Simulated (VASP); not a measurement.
# Al4Cl in VASP: a series of runs, part 2 of 2

VASP 6.6.1.

**3. Single point, PBE**

Contents of INCAR:

```
PREC = Accurate
ENCUT = 500
EDIFF = 1E-6
ISMEAR = 0
SIGMA = 0.1
LREAL = F
LASPH = T
NELM = 120
ALGO = Normal
ISIF = 2
LWAVE = F
LCHARG = F
GGA = PE
NBANDS = 18
GGA_COMPAT = F
```

Contents of KPOINTS:

```
regular mesh
0
Gamma
  4 4 4
```

Contents of POSCAR:

```
Al4Cl
1.0
   -3.1119320654      3.1119320654      3.1119320654
    3.1119320654     -3.1119320654      3.1119320654
    3.1119320654      3.1119320654     -3.1119320654
Al Cl
4 1
Direct
    0.0000000000      0.5007315896      0.0000000000
    0.4992684104      0.4992684104      0.4992684104
    0.0000000000      0.0000000000      0.5007315896
    0.5007315896      0.0000000000      0.0000000000
    0.0000000000      0.0000000000      0.0000000000
```

Potentials or basis: VASP PAW PBE potentials, release 64 (Al, Cl).

On the command line:

```console
$ cat potpaw_PBE.64/Al/POTCAR potpaw_PBE.64/Cl/POTCAR > POTCAR
$ mpirun -np 1 vasp_std > vasp.out
```

OUTCAR:

```text
PREC = Accurate
   ENCUT = 500
   EDIFF = 1E-6
   ISMEAR = 0
   LREAL = F
   LASPH = T
   NELM = 120
   ISIF = 2
   GGA = PE

 ion  position               nearest neighbor table
   1  0.000  0.501  0.000-   5 2.69   5 2.70   4 3.11   3 3.11   4 3.11   3 3.11   2 3.11   2 3.11

   2  0.499  0.499  0.499-   5 2.69   5 2.70   1 3.11   4 3.11   3 3.11   3 3.11   4 3.11   1 3.11

   3  0.000  0.000  0.501-   5 2.69   5 2.70   2 3.11   4 3.11   1 3.11   4 3.11   1 3.11   2 3.11

   4  0.501  0.000  0.000-   5 2.69   5 2.70   1 3.11   2 3.11   1 3.11   3 3.11   3 3.11   2 3.11

   5  0.000  0.000  0.000-   1 2.69   2 2.69   3 2.69   4 2.69   1 2.70   3 2.70   4 2.70   2 2.70

  LATTYP: Found a body centered cubic cell.
 ALAT       =     6.2238641308

  Lattice vectors:

 A1 = (  -3.1119320654,   3.1119320654,   3.1119320654)
 A2 = (   3.1119320654,  -3.1119320654,   3.1119320654)
 A3 = (   3.1119320654,   3.1119320654,  -3.1119320654)

Analysis of symmetry for initial positions (statically):
=====================================================================
 Subroutine PRICEL returns:
 Original cell was already a primitive cell.

 Routine SETGRP: Setting up the symmetry group for a
 body centered cubic supercell.

 Subroutine GETGRP returns: Found 24 space group operations
 (whereof 24 operations were pure point group operations)
 out of a pool of 48 trial point group operations.

The static configuration has the point symmetry T_d .

Analysis of symmetry for dynamics (positions and initial velocities):
=====================================================================
 Subroutine PRICEL returns:
 Original cell was already a primitive cell.

 Routine SETGRP: Setting up the symmetry group for a
 body centered cubic supercell.

 Subroutine GETGRP returns: Found 24 space group operations
 (whereof 24 operations were pure point group operations)
 out of a pool of 48 trial point group operations.

The dynamic configuration has the point symmetry T_d .

 Subroutine INISYM returns: Found 24 space group operations
 (whereof 24 operations are pure point group operations),
 and found     1 'primitive' translations

----------------------------------------------------------------------------------------

                                     Primitive cell

  volume of cell :     120.5453

  direct lattice vectors                    reciprocal lattice vectors
    -3.111932065  3.111932065  3.111932065     0.000000000  0.160671888  0.160671888
     3.111932065 -3.111932065  3.111932065     0.160671888  0.000000000  0.160671888
     3.111932065  3.111932065 -3.111932065     0.160671888  0.160671888  0.000000000

  length of vectors
     5.390024447  5.390024447  5.390024447     0.227224363  0.227224363  0.227224363

  position of ions in fractional coordinates (direct lattice)
     0.000000000  0.500731590  0.000000000
     0.499268410  0.499268410  0.499268410
     0.000000000  0.000000000  0.500731590
     0.500731590  0.000000000  0.000000000
     0.000000000  0.000000000  0.000000000

  ion indices of the primitive-cell ions
   primitive index   ion index
                 1           1
[... 28 lines left out ...]

 Found      8 irreducible k-points:

 Following reciprocal coordinates:
            Coordinates               Weight
  0.000000  0.000000  0.000000      1.000000
  0.250000  0.000000  0.000000     12.000000
  0.500000  0.000000  0.000000      6.000000
  0.250000  0.250000  0.000000     24.000000
  0.250000  0.250000  0.250000      2.000000
 -0.250000  0.250000  0.250000      6.000000
  0.500000  0.500000  0.250000     12.000000
  0.500000  0.500000  0.500000      1.000000
   k-points           NKPTS =      8   k-points in BZ     NKDIM =      8   number of bands    NBANDS=     18
   number of dos      NEDOS =    301   number of ions     NIONS =      5
   total plane-waves  NPLWV =  64000
   dimension x,y,z NGX =    40 NGY =   40 NGZ =   40
   dimension x,y,z NGXF=    80 NGYF=   80 NGZF=   80
   ions per type =               4   1
   NGX,Y,Z   is equivalent  to a cutoff of  12.34, 12.34, 12.34 a.u.
   NGXF,Y,Z  is equivalent  to a cutoff of  24.67, 24.67, 24.67 a.u.
 SYSTEM =  unknown system
   PREC   = accura    normal or accurate (medium, high low for compatibility)
   ISTART =      0    job   : 0-new  1-cont  2-samecut
   ICHARG =      2    charge: 1-file 2-atom 10-const
   ISPIN  =      1    spin polarized calculation?
   LNONCOLLINEAR =      F non collinear calculations
   LSORBIT =      F    spin-orbit coupling
   LASPH  =      T    aspherical Exc in radial PAW
   ENCUT  =  500.0 eV  36.75 Ry    6.06 a.u.   9.83  9.83  9.83*2*pi/ulx,y,z
   NELM   =    120;   NELMIN=  2; NELMDL= -5     # of ELM steps
   EDIFF  = 0.1E-05   stopping-criterion for ELM
   LREAL  =      F    real-space projection
   EDIFFG = 0.1E-04   stopping-criterion for IOM
   NSW    =      0    number of steps for IOM
   IBRION =     -1    ionic relax: 0-MD 1-quasi-New 2-CG
   NFREE  =      0    steps in history (QN), initial steepest desc. (CG)
   ISIF   =      2    stress and relaxation
   ISYM   =      2    0-nonsym 1-usesym 2-fastsym
   POTIM  = 0.5000    time-step for ionic-motion
   TEBEG  =    0.0;   TEEND  =   0.0 temperature during run
   PSTRESS=    0.0 pullay stress
   NELECT =      19.0000    total number of electrons
   NUPDOWN=      -1.0000    fix difference up-down
   EMIN   =  10.00;   EMAX   =-10.00  energy-range for DOS
   EFERMI =   0.00;   METHOD = LEGACY
   ISMEAR =     0;   SIGMA  =   0.10  broadening in eV -4-tet -1-fermi 0-gaus
   EFERMI_NEDOS =   21; number of points for ismear=-14 and -15
   IALGO  =     38    algorithm
   IMIX   =      4    mixing-type and parameters
     AMIX     =   0.40;   BMIX     =  1.00
     AMIX_MAG =   1.60;   BMIX_MAG =  1.00
  volume/ion in A,a.u.               =      24.11       162.70
  Fermi-wavevector in a.u.,A,eV,Ry     =   0.884320  1.671122 10.640044  0.782021
  Thomas-Fermi vector in A             =   2.005204
   LORBIT       =      0    0 simple, 1 ext, 2 COOP (PROOUT), +10 PAW based schemes
   GGA     = PE    functional components
   LHFCALC =     F    Hartree Fock is set to
   AEXX    =    0.0000 exact exchange contribution
   IVDW    =     0    specifies the selected vdW correction
   LEPSILON=     F    determine dielectric tensor
   LRPA    =     F    only Hartree local field effects (RPA)
 non-spin polarized calculation
 Gauss-broadening in eV      SIGMA  =   0.10
  energy-cutoff  :      500.00
  volume of cell :      120.55
 maximum number of plane-waves:      3076
   NGX = 19   NGY = 19   NGZ = 19

 number of electron      18.9999998 magnetization

 Free energy of the ion-electron system (eV)
  ---------------------------------------------------
  ext. energy  EPLUGINS =         0.00000000
  ---------------------------------------------------
  free energy    TOTEN  =       -14.07611049 eV

  energy without entropy =      -14.06562616  energy(sigma->0) =      -14.07086833

 E-fermi :   4.2872     XC(G=0):  -8.7839

 val. band max:        4.2556803856   @ k =   0.2500   0.0000   0.0000
 cond. band min:       4.4048147774   @ k =   0.5000   0.5000   0.5000
 fundamental gap:      0.1491343918
 Fermi energy:         4.2872381269

 k-point     1 :       0.0000    0.0000    0.0000
  band No.  band energies     occupation
      1     -13.5821      2.00000
      2      -2.6334      2.00000
      3      -2.6334      2.00000
      4      -2.6334      2.00000
      5      -2.3154      2.00000
      6       2.1130      2.00000
[... 145 lines left out ...]
      5       1.4201      2.00000
      6       1.4201      2.00000
[... 10 lines left out ...]
     17      11.2484      0.00000
     18      11.3303      0.00000

------------------------ aborting loop because EDIFF is reached ----------------------------------------

  FORCE on cell =-STRESS in cart. coord.  units (eV):
  Direction    XX          YY          ZZ          XY          YZ          ZX
  --------------------------------------------------------------------------------------
  -------------------------------------------------------------------------------------
  Total        0.1596190      0.1596190      0.1596190      0.0000000      0.0000000     -0.0000000
  in kB        2.1215091      2.1215091      2.1215091      0.0000000      0.0000000     -0.0000000
  external PRESSURE =       2.1215091 kB  Pullay stress =       0.0000000 kB

 VOLUME and BASIS-vectors are now :
 -----------------------------------------------------------------------------
  energy-cutoff  :      500.00
  volume of cell :      120.55
      direct lattice vectors                 reciprocal lattice vectors
    -3.111932065  3.111932065  3.111932065     0.000000000  0.160671888  0.160671888
     3.111932065 -3.111932065  3.111932065     0.160671888  0.000000000  0.160671888
     3.111932065  3.111932065 -3.111932065     0.160671888  0.160671888  0.000000000

 POSITION                                       TOTAL-FORCE (eV/Angst)
 -----------------------------------------------------------------------------------
      1.55824     -1.55824      1.55824        -0.002516      0.002516     -0.002516
      1.55369      1.55369      1.55369         0.002516      0.002516      0.002516
      1.55824      1.55824     -1.55824        -0.002516     -0.002516      0.002516
     -1.55824      1.55824      1.55824         0.002516     -0.002516     -0.002516
      0.00000      0.00000      0.00000        -0.000000     -0.000000      0.000000
 -----------------------------------------------------------------------------------
    total drift:                                0.000000      0.000000      0.000001

  FREE ENERGIE OF THE ION-ELECTRON SYSTEM (eV)
  ---------------------------------------------------
  free  energy   TOTEN  =       -14.0761104914 eV

  energy  without entropy=      -14.0656261648  energy(sigma->0) =      -14.07086833
```

OSZICAR:

```text
N       E                     dE             d eps       ncg     rms          rms(c)
DAV:   1     0.439589217958E+02    0.43959E+02   -0.61289E+03   288   0.769E+02
DAV:   2    -0.915975609726E+01   -0.53119E+02   -0.49656E+02   384   0.113E+02
DAV:   3    -0.140875060423E+02   -0.49277E+01   -0.48755E+01   362   0.340E+01
DAV:   4    -0.141562240637E+02   -0.68718E-01   -0.68632E-01   366   0.474E+00
DAV:   5    -0.141574573975E+02   -0.12333E-02   -0.12333E-02   376   0.667E-01    0.120E+01
DAV:   6    -0.141036331845E+02    0.53824E-01   -0.33053E-02   378   0.733E-01    0.738E+00
DAV:   7    -0.140758059894E+02    0.27827E-01   -0.79843E-02   366   0.112E+00    0.182E-01
DAV:   8    -0.140760940693E+02   -0.28808E-03   -0.30578E-03   314   0.279E-01    0.528E-02
DAV:   9    -0.140761044586E+02   -0.10389E-04   -0.11683E-04   382   0.625E-02    0.196E-02
DAV:  10    -0.140761108792E+02   -0.64206E-05   -0.16891E-05   354   0.225E-02    0.151E-02
DAV:  11    -0.140761104914E+02    0.38784E-06   -0.12828E-06   220   0.747E-03
   1 F= -.14076110E+02 E0= -.14070868E+02  d E =-.104843E-01
```

stdout:

```text
POSCAR found type information on POSCAR AlCl
 POSCAR found :  2 types and       5 ions
 scaLAPACK will be used
 LDA part: xc-table for (Slater+PW92), standard interpolation
 POSCAR, INCAR and KPOINTS ok, starting setup
 FFT: planning ... GRIDC
 FFT: planning ... GRID_SOFT
 FFT: planning ... GRID
 WAVECAR not read
 entering main loop
```

It took 14 s on 1 thread of Intel Xeon 8481C, shared host; peak memory 0.23 GiB.

What came out:

| Property | Result |
| --- | --- |
| Free energy | -14.0761 eV |
| Pressure | 0.2 GPa |
| Largest force | 0.004 eV/Å |
| Band gap on the k mesh | zero (an odd number of electrons rules out a gap without spin polarisation) |

Forces in eV/Å, atoms in the order of the input:
```
Al  -0.003  0.003 -0.003
Al   0.003  0.003  0.003
Al  -0.003 -0.003  0.003
Al   0.003 -0.003 -0.003
Cl   0.000  0.000  0.000
```

Levels at points of the mesh, in eV from the Fermi level:
```tsv
k point	band 8	band 9	band 10	band 11	band 12	band 13
(0.00, 0.00, 0.00)	-2.17	-0.35	-0.35	-0.35	2.30	2.30
(0.50, 0.00, 0.00)	-0.45	-0.39	-0.27	1.01	2.00	2.08
(0.50, 0.50, 0.50)	-2.01	-2.01	0.12	0.97	0.97	0.97
```

The gap in the log of VASP goes by the Fermi energy; the results here count the filled bands.